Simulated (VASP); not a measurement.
## Al2BAs3: single point with PBE

The system is Al2BAs3.

```
Al B As
1.0
    -1.89933    1.89933    8.37190
     1.89933   -1.89933    8.37190
     1.89933    1.89933   -8.37190
Al B As
2 1 3
Direct
  0.84017 0.84017 0.00000
  0.15983 0.15983 0.00000
  0.50000 0.50000 0.00000
  0.56813 0.06813 0.50000
  0.25000 0.75000 0.50000
  0.93187 0.43187 0.50000
```

| Item | Value |
| --- | --- |
| Program | VASP 6.6.1 |
| Task | single point |
| Functional | PBE |
| Potentials or basis | VASP PAW PBE potentials, release 64 (Al, B, As) |
| Cutoff | 520 eV |
| k mesh | 10 × 10 × 10 |
| Occupations | gaussian, width 0.02 eV |
| Spin | no spin polarisation |
| Dipole correction | no |
| Further INCAR settings | ALGO = Normal; EDIFF = 1e-06; NBANDS = 21 |

```yaml
Pressure: 0.2 GPa
Largest_force: 0.012 eV/Å
Band_gap_on_the_k_mesh: 0.84 eV
```

Forces on the atoms (eV/Å):
```
Al   0.000  0.000  0.001
Al   0.000  0.000 -0.001
B    0.000  0.000  0.000
As   0.000  0.000  0.012
As   0.000  0.000  0.000
As   0.000  0.000 -0.012
```

Levels at points of the mesh, in eV from the valence-band top:
| k point | band 10 | band 11 | band 12 | band 13 | band 14 | band 15 |
| --- | --- | --- | --- | --- | --- | --- |
| (0.00, 0.00, 0.00) | -0.35 | 0.00 | 0.00 | 0.84 | 0.98 | 2.13 |
| (0.50, 0.00, 0.00) | -1.43 | -0.78 | -0.72 | 1.07 | 2.63 | 3.45 |
| (0.50, 0.50, 0.00) | -3.53 | -2.94 | -2.81 | 1.00 | 1.64 | 2.59 |
| (0.50, 0.50, 0.50) | -1.28 | -0.55 | -0.55 | 0.84 | 1.25 | 2.30 |

Wall time 18 min on 1 thread of Intel(R) Xeon(R) Platinum 8259CL CPU @ 2.50GHz (Skylake/Cascade Lake) (shared host), peak memory 0.82 GiB.

A k mesh can miss the band edges.
